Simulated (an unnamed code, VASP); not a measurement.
## Si2C in VASP and in the unnamed code

```
CELL_PARAMETERS angstrom
3.14816 0.00000 0.00000
0.00000 3.14816 0.00000
0.00000 0.00000 5.11704
ATOMIC_POSITIONS crystal
Si 0.50000 0.00000 0.50000
Si 0.00000 0.50000 0.50000
C 0.00000 0.00000 0.00000
```

Alike in both runs: task relaxation of cell and atoms; functional PBE; k mesh 6 × 6 × 4; occupations gaussian, width 0.1 eV; no spin polarisation.

|  | VASP | unnamed code |
| --- | --- | --- |
| version | VASP 6.6.1 | unnamed code |
| potentials or method | VASP PAW PBE potentials, release 64 (Si, C), cutoff 600 eV | scalar-relativistic, plane waves, PAW |
| valence electrons in the cell | 12 | 12 |

The unnamed code gave:

| Item | Value |
| --- | --- |
| gap on the k mesh at the Fermi level, each at its own relaxed structure (eV) | none |
| relaxed volume (Å³/atom) | 11.91 |
| relaxed length of the cell vector where the two differ most in proportion (Å) | 3.045 |

Question: Estimate VASP's values.

Answer: gap on the k mesh at the Fermi level, each at its own relaxed structure (eV): none; relaxed volume (Å³/atom): 11.94; relaxed length of the cell vector where the two differ most in proportion (Å): 3.048.

A gap of «none» marks a metal or a gap that the smearing closes.

Noted on VASP's run: the volume moved by over 15 %.

Time and hardware:

|  | VASP | unnamed code |
| --- | --- | --- |
| wall time | not given | 11 s |
| run on | 1 core | 1 thread |
| processor | Intel Xeon 6975P-C (Granite Rapids) | AMD EPYC 7B13 (Zen 3) |
| launch command | `mpirun -np 1 vasp_std > vasp.out` | `dft run input.yaml --threads 1 --pin off --max-ram 2560MiB --backend cpu --events-out ev --progress --plain --runs-dir out` |

Each time is that of a single run on a shared host, so it is rough. The unnamed code's time covers its whole relaxation, of 13 steps. The unnamed code was a development build. These times show the scale of the cost.
